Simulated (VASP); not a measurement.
# TiC (Fm-3m) in VASP: notebook

The runs below take TiC through single point, with r2SCAN.

Everything below comes from runs of VASP 6.6.1. Logs are shortened: lines on timing, memory, paths and dates and some standing lists are left out, and cuts for length are marked.

**1. The cell of the first run**

Symmetry: Fm-3m, No. 225, cubic system. The conventional cell has a = 4.347 Å, b = 4.347 Å, c = 4.347 Å, α = 90.00°, β = 90.00°, γ = 90.00°. Within 2.9 Å of Ti (site symmetry m-3m) lie 6 C at 2.17 Å. Within 2.9 Å of C (site symmetry m-3m) lie 6 Ti at 2.17 Å.

**2. Single point, r2SCAN**

The input, POSCAR:

```
TiC
1.0
    0.0000000000      2.1736004168      2.1736004168
    2.1736004168      0.0000000000      2.1736004168
    2.1736004168      2.1736004168      0.0000000000
Ti C
1 1
Direct
    0.0000000000      0.0000000000      0.0000000000
    0.5000000000      0.5000000000      0.5000000000
```

The input, INCAR.step1:

```
SYSTEM = TiC
  ALGO = Normal
  EDIFF = 1E-5
  ENCUT = 660
  GGA = PE
  GGA_COMPAT = .FALSE.
  ISMEAR = -1
  LASPH = .TRUE.
  LCHARG = .FALSE.
  LREAL = .FALSE.
  LWAVE = .TRUE.
  NBANDS = 15
  NELM = 120
  PREC = Accurate
  SIGMA = 0.1
```

The input, INCAR.step2:

```
SYSTEM = TiC
  ALGO = Normal
  EDIFF = 1E-6
  ENCUT = 660
  GGA_COMPAT = .FALSE.
  ISIF = 2
  ISMEAR = -1
  ISTART = 1
  LASPH = .TRUE.
  LCHARG = .FALSE.
  LMIXTAU = .TRUE.
  LREAL = .FALSE.
  LWAVE = .FALSE.
  METAGGA = R2SCAN
  NBANDS = 15
  NELM = 120
  PREC = Accurate
  SIGMA = 0.1
```

The input, KPOINTS:

```
k-points
0
G
  11 11 11
  0 0 0
```

Potentials or basis: VASP PAW PBE potentials, release 64 (Ti_sv, C).

On the command line:

```
> cat potpaw_PBE.64/Ti_sv/POTCAR potpaw_PBE.64/C/POTCAR > POTCAR
> cp INCAR.step1 INCAR
> mpirun -np 1 vasp_std > vasp.out
> cp INCAR.step2 INCAR
> mpirun -np 1 vasp_std > vasp.out
```

OUTCAR:

```text
SYSTEM = TiC
   EDIFF = 1E-6
   ENCUT = 660
   ISIF = 2
   ISMEAR = -1
   ISTART = 1
   LASPH = .TRUE.
   LREAL = .FALSE.
   METAGGA = R2SCAN
   NELM = 120
   PREC = Accurate

 ion  position               nearest neighbor table
   1  0.000  0.000  0.000-   2 2.17   2 2.17   2 2.17   2 2.17   2 2.17   2 2.17
   2  0.500  0.500  0.500-   1 2.17   1 2.17   1 2.17   1 2.17   1 2.17   1 2.17

  LATTYP: Found a face centered cubic cell.
 ALAT       =     4.3472008336

  Lattice vectors:

 A1 = (   0.0000000000,   2.1736004168,   2.1736004168)
 A2 = (   2.1736004168,   0.0000000000,   2.1736004168)
 A3 = (   2.1736004168,   2.1736004168,   0.0000000000)

Analysis of symmetry for initial positions (statically):
=====================================================================
 Subroutine PRICEL returns:
 Original cell was already a primitive cell.

 Routine SETGRP: Setting up the symmetry group for a
 face centered cubic supercell.

 Subroutine GETGRP returns: Found 48 space group operations
 (whereof 48 operations were pure point group operations)
 out of a pool of 48 trial point group operations.

The static configuration has the point symmetry O_h .

Analysis of symmetry for dynamics (positions and initial velocities):
=====================================================================
 Subroutine PRICEL returns:
 Original cell was already a primitive cell.

 Routine SETGRP: Setting up the symmetry group for a
 face centered cubic supercell.

 Subroutine GETGRP returns: Found 48 space group operations
 (whereof 48 operations were pure point group operations)
 out of a pool of 48 trial point group operations.

The dynamic configuration has the point symmetry O_h .

 Subroutine INISYM returns: Found 48 space group operations
 (whereof 48 operations are pure point group operations),
 and found     1 'primitive' translations

----------------------------------------------------------------------------------------

                                     Primitive cell

  volume of cell :      20.5385

  direct lattice vectors                    reciprocal lattice vectors
     0.000000000  2.173600417  2.173600417    -0.230033081  0.230033081  0.230033081
     2.173600417  0.000000000  2.173600417     0.230033081 -0.230033081  0.230033081
     2.173600417  2.173600417  0.000000000     0.230033081  0.230033081 -0.230033081

  length of vectors
     3.073935189  3.073935189  3.073935189     0.398428983  0.398428983  0.398428983

  position of ions in fractional coordinates (direct lattice)
     0.000000000  0.000000000  0.000000000
     0.500000000  0.500000000  0.500000000

  ion indices of the primitive-cell ions
   primitive index   ion index
                 1           1
                 2           2

----------------------------------------------------------------------------------------

 KPOINTS: k-points

Automatic generation of k-mesh.
 Grid dimensions read from file:
 generate k-points for:   11   11   11

 Generating k-lattice:

  Cartesian coordinates                     Fractional coordinates (reciprocal lattice)
    -0.020912098  0.020912098  0.020912098     0.090909091  0.000000000  0.000000000
     0.020912098 -0.020912098  0.020912098     0.000000000  0.090909091  0.000000000
     0.020912098  0.020912098 -0.020912098     0.000000000  0.000000000  0.090909091

  Length of vectors
     0.036220817  0.036220817  0.036220817

  Shift w.r.t. Gamma in fractional coordinates (k-lattice)
     0.000000000  0.000000000  0.000000000

 Subroutine IBZKPT returns following result:
 ===========================================

 Found     56 irreducible k-points:

 Following reciprocal coordinates:
            Coordinates               Weight
  0.000000  0.000000  0.000000      1.000000
  0.090909  0.000000  0.000000      8.000000
  0.181818  0.000000  0.000000      8.000000
  0.272727  0.000000  0.000000      8.000000
  0.363636  0.000000  0.000000      8.000000
  0.454545  0.000000  0.000000      8.000000
[... 16 lines left out ...]
 -0.272727  0.181818  0.000000     24.000000
 -0.181818  0.181818  0.000000     12.000000
 [... further k-points ...]
   k-points           NKPTS =     56   k-points in BZ     NKDIM =     56   number of bands    NBANDS=     15
   number of dos      NEDOS =    301   number of ions     NIONS =      2
   total plane-waves  NPLWV =  21952
   dimension x,y,z NGX =    28 NGY =   28 NGZ =   28
   dimension x,y,z NGXF=    56 NGYF=   56 NGZF=   56
   ions per type =               1   1
   NGX,Y,Z   is equivalent  to a cutoff of  15.14, 15.14, 15.14 a.u.
   NGXF,Y,Z  is equivalent  to a cutoff of  30.29, 30.29, 30.29 a.u.
 SYSTEM =  TiC
   PREC   = accura    normal or accurate (medium, high low for compatibility)
   ISTART =      1    job   : 0-new  1-cont  2-samecut
   ICHARG =      0    charge: 1-file 2-atom 10-const
   ISPIN  =      1    spin polarized calculation?
   LNONCOLLINEAR =      F non collinear calculations
   LSORBIT =      F    spin-orbit coupling
   LASPH  =      T    aspherical Exc in radial PAW
   ENCUT  =  660.0 eV  48.51 Ry    6.96 a.u.   6.44  6.44  6.44*2*pi/ulx,y,z
   NELM   =    120;   NELMIN=  2; NELMDL=  0     # of ELM steps
   EDIFF  = 0.1E-05   stopping-criterion for ELM
   LREAL  =      F    real-space projection
   EDIFFG = 0.1E-04   stopping-criterion for IOM
   NSW    =      0    number of steps for IOM
   IBRION =     -1    ionic relax: 0-MD 1-quasi-New 2-CG
   NFREE  =      0    steps in history (QN), initial steepest desc. (CG)
   ISIF   =      2    stress and relaxation
   ISYM   =      2    0-nonsym 1-usesym 2-fastsym
   POTIM  = 0.5000    time-step for ionic-motion
   TEBEG  =    0.0;   TEEND  =   0.0 temperature during run
   PSTRESS=    0.0 pullay stress
   NELECT =      16.0000    total number of electrons
   NUPDOWN=      -1.0000    fix difference up-down
   EMIN   =  10.00;   EMAX   =-10.00  energy-range for DOS
   EFERMI =   0.00;   METHOD = LEGACY
   ISMEAR =    -1;   SIGMA  =   0.10  broadening in eV -4-tet -1-fermi 0-gaus
   EFERMI_NEDOS =   21; number of points for ismear=-14 and -15
   IALGO  =     38    algorithm
   IMIX   =      4    mixing-type and parameters
     AMIX     =   0.40;   BMIX     =  1.00
     AMIX_MAG =   1.60;   BMIX_MAG =  1.00
  volume/ion in A,a.u.               =      10.27        69.30
  Fermi-wavevector in a.u.,A,eV,Ry     =   1.506347  2.846584 30.872738  2.269082
  Thomas-Fermi vector in A             =   2.617077
   LORBIT       =      0    0 simple, 1 ext, 2 COOP (PROOUT), +10 PAW based schemes
   METAGGA = R2SCAN    functional components
   LHFCALC =     F    Hartree Fock is set to
   AEXX    =    0.0000 exact exchange contribution
   IVDW    =     0    specifies the selected vdW correction
   LEPSILON=     F    determine dielectric tensor
   LRPA    =     F    only Hartree local field effects (RPA)
 non-spin polarized calculation
  energy-cutoff  :      660.00
  volume of cell :       20.54
 maximum number of plane-waves:       809
 NGX is ok and might be reduce to    28

 number of electron      16.0000001 magnetization

 Free energy of the ion-electron system (eV)
  ---------------------------------------------------
  ext. energy  EPLUGINS =         0.00000000
  ---------------------------------------------------
  free energy    TOTEN  =       -24.87583925 eV

  energy without entropy =      -24.86696387  energy(sigma->0) =      -24.87140156

 E-fermi :   9.3896     XC(G=0): -13.5251

 val. band max:        9.2821254029   @ k =   0.0909   0.0000   0.0000
 cond. band min:       9.4177464893   @ k =   0.1818   0.1818   0.0000
 fundamental gap:      0.1356210864
 Fermi energy:         9.3895953912

 k-point     1 :       0.0000    0.0000    0.0000
  band No.  band energies     occupation
      1     -49.6526      2.00000
      2     -24.6368      2.00000
      3     -24.6368      2.00000
      4     -24.6368      2.00000
      5      -3.7923      2.00000
      6      10.2187      0.00050
      7      10.2187      0.00050
      8      10.2187      0.00050
      9      11.0120      0.00000
     10      11.0120      0.00000
     11      11.0120      0.00000
     12      11.0531      0.00000
     13      11.0532      0.00000
     14      20.3932      0.00000
     15      24.1511      0.00000

 k-point     2 :       0.0909    0.0000    0.0000
  band No.  band energies     occupation
      1     -49.6470      2.00000
      2     -24.6773      2.00000
      3     -24.6404      2.00000
      4     -24.6404      2.00000
      5      -3.6047      2.00000
      6       9.2821      1.49098
      7       9.4824      0.56653
      8       9.4824      0.56649
      9      10.4928      0.00003
     10      10.4928      0.00003
     11      11.5089      0.00000
     12      12.5869      0.00000
     13      12.5869      0.00000
     14      20.7401      0.00000
     15      24.1539      0.00000

 k-point     3 :       0.1818    0.0000    0.0000
  band No.  band energies     occupation
      1     -49.6318      2.00000
      2     -24.7848      2.00000
      3     -24.6502      2.00000
      4     -24.6502      2.00000
      5      -3.0651      2.00000
      6       7.7405      2.00000
      7       8.2716      1.99997
      8       8.2716      1.99997
      9      10.8679      0.00000
     10      10.8679      0.00000
     11      12.0006      0.00000
     12      14.2031      0.00000
     13      14.2031      0.00000
     14      21.2891      0.00000
     15      24.0464      0.00000
[... 343 lines left out ...]
 k-point    23 :      -0.2727    0.1818    0.0000
  band No.  band energies     occupation
      1     -49.5882      2.00000
      2     -24.9867      2.00000
      3     -24.7797      2.00000
      4     -24.6723      2.00000
      5      -1.3283      2.00000
      6       4.9273      2.00000
      7       6.6246      2.00000
      8       6.7785      2.00000
      9      11.5629      0.00000
     10      12.4458      0.00000
     11      13.3183      0.00000
     12      14.6150      0.00000
     13      17.5027      0.00000
     14      20.9590      0.00000
     15      23.5380      0.00000

 k-point    24 :      -0.1818    0.1818    0.0000
  band No.  band energies     occupation
      1     -49.6052      2.00000
      2     -24.9064      2.00000
      3     -24.7418      2.00000
      4     -24.6548      2.00000
      5      -2.0628      2.00000
      6       5.9207      2.00000
      7       7.0054      2.00000
      8       7.3837      2.00000
      9      11.0902      0.00000
     10      12.1221      0.00000
     11      13.0887      0.00000
     12      13.8430      0.00000
     13      16.8235      0.00000
     14      21.7580      0.00000
     15      23.3670      0.00000

 [... further k-points ...]

------------------------ aborting loop because EDIFF is reached ----------------------------------------

  FORCE on cell =-STRESS in cart. coord.  units (eV):
  Direction    XX          YY          ZZ          XY          YZ          ZX
  --------------------------------------------------------------------------------------
  -------------------------------------------------------------------------------------
  Total       -0.3460789     -0.3460789     -0.3460789     -0.0000000     -0.0000000      0.0000000
  in kB      -26.9970696    -26.9970696    -26.9970696     -0.0000000     -0.0000000      0.0000000
  external PRESSURE =     -26.9970696 kB  Pullay stress =       0.0000000 kB

 VOLUME and BASIS-vectors are now :
 -----------------------------------------------------------------------------
  energy-cutoff  :      660.00
  volume of cell :       20.54
      direct lattice vectors                 reciprocal lattice vectors
     0.000000000  2.173600417  2.173600417    -0.230033081  0.230033081  0.230033081
     2.173600417  0.000000000  2.173600417     0.230033081 -0.230033081  0.230033081
     2.173600417  2.173600417  0.000000000     0.230033081  0.230033081 -0.230033081

 POSITION                                       TOTAL-FORCE (eV/Angst)
 -----------------------------------------------------------------------------------
      0.00000      0.00000      0.00000         0.000000      0.000000      0.000000
      2.17360      2.17360      2.17360         0.000000      0.000000     -0.000000
 -----------------------------------------------------------------------------------
    total drift:                               -0.000000      0.000000      0.000000

  FREE ENERGIE OF THE ION-ELECTRON SYSTEM (eV)
  ---------------------------------------------------
  free  energy   TOTEN  =       -24.8758392499 eV

  energy  without entropy=      -24.8669638742  energy(sigma->0) =      -24.87140156
```

It took 2.3 min on 1 thread of Intel Xeon 8481C, shared host; peak memory 0.18 GiB.

Results:

```yaml
Free_energy: -24.8758 eV
Pressure: -2.7 GPa
Band_gap_on_the_k_mesh: zero (bands 8 and 9 overlap by 1.32 eV)
```

Levels at points of the mesh, in eV from the Fermi level:
```csv
k point,band 5,band 6,band 7,band 8,band 9,band 10,band 11,band 12
"(0.00, 0.00, 0.00)",-13.18,0.83,0.83,0.83,1.62,1.62,1.62,1.66
```

Caveat: the PAW data sets were made with another functional, which shifts forces and pressure a little.

[end of part 1 of 2]

The gap in the log of VASP goes by the Fermi energy; the results here count the filled bands.